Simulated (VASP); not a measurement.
Crystal: LiMg2.

```
CELL_PARAMETERS angstrom
2.73370 1.57830 5.03814
-2.73370 1.57830 5.03814
0.00000 -3.15660 5.03814
ATOMIC_POSITIONS crystal
Li 0.83338 0.83338 0.83338
Li 0.16662 0.16662 0.16662
Mg 0.33014 0.00000 0.66986
Mg 0.00000 0.66986 0.33014
Mg 0.50000 0.50000 0.50000
Mg 0.66986 0.33014 0.00000
```

```yaml
Program: VASP 6.6.1
Task: relaxation of cell and atoms
Functional: LDA
Potentials_or_basis: VASP PAW LDA potentials, release 64 (Li_sv, Mg)
Cutoff: 600 eV
k_mesh: 9 × 9 × 9
Occupations: gaussian, width 0.1 eV
Spin: no spin polarisation
```

At the start: pressure -2.0 GPa; volume 21.74 Å³/atom.

**Question.** Where does the relaxation end?

**Answer.** Over 4 steps the energy falls by 10.1 meV/atom and the volume is 20.21 Å³/atom (-7.0 %); space group R32 (No. 155, to 0.1 Å) before and after.

Step by step:
```tsv
step	energy change (eV)	largest force (eV/Å)	pressure (GPa)	volume (Å³)
1	0.0000	0.0094	-2.01	130.43
2	-0.0479	0.0037	-0.98	125.35
3	-0.0606	0.0047	-0.06	121.53
4	-0.0607	0.0046	0.00	121.29
```

Final structure:
```cif
data_structure
_symmetry_space_group_name_H-M 'P 1'
_symmetry_Int_Tables_number 1
_cell_length_a 5.8019
_cell_length_b 5.8019
_cell_length_c 5.8019
_cell_angle_alpha 54.771
_cell_angle_beta 54.771
_cell_angle_gamma 54.771
_cell_volume 121.29
loop_
_atom_site_label
_atom_site_type_symbol
_atom_site_fract_x
_atom_site_fract_y
_atom_site_fract_z
_atom_site_occupancy
Li1 Li 0.83336 0.83336 0.83336 1
Li2 Li 0.16664 0.16664 0.16664 1
Mg1 Mg 0.33029 0.00000 0.66971 1
Mg2 Mg 0.00000 0.66971 0.33029 1
Mg3 Mg 0.50000 0.50000 0.50000 1
Mg4 Mg 0.66971 0.33029 0.00000 1
```

Caveat: the cutoff is under 1.25 times the usual one of these potentials, so pressure, stress and relaxed cells hold a basis-set (Pulay) error.

Time and hardware: the LDA cell relaxation behind this (6 atoms in its input) took 2.7 min of wall time on one MPI rank of Intel Xeon 6975P-C (Granite Rapids). Launch command: `mpirun -np 1 vasp_std > vasp.out`. The host was shared with other jobs.
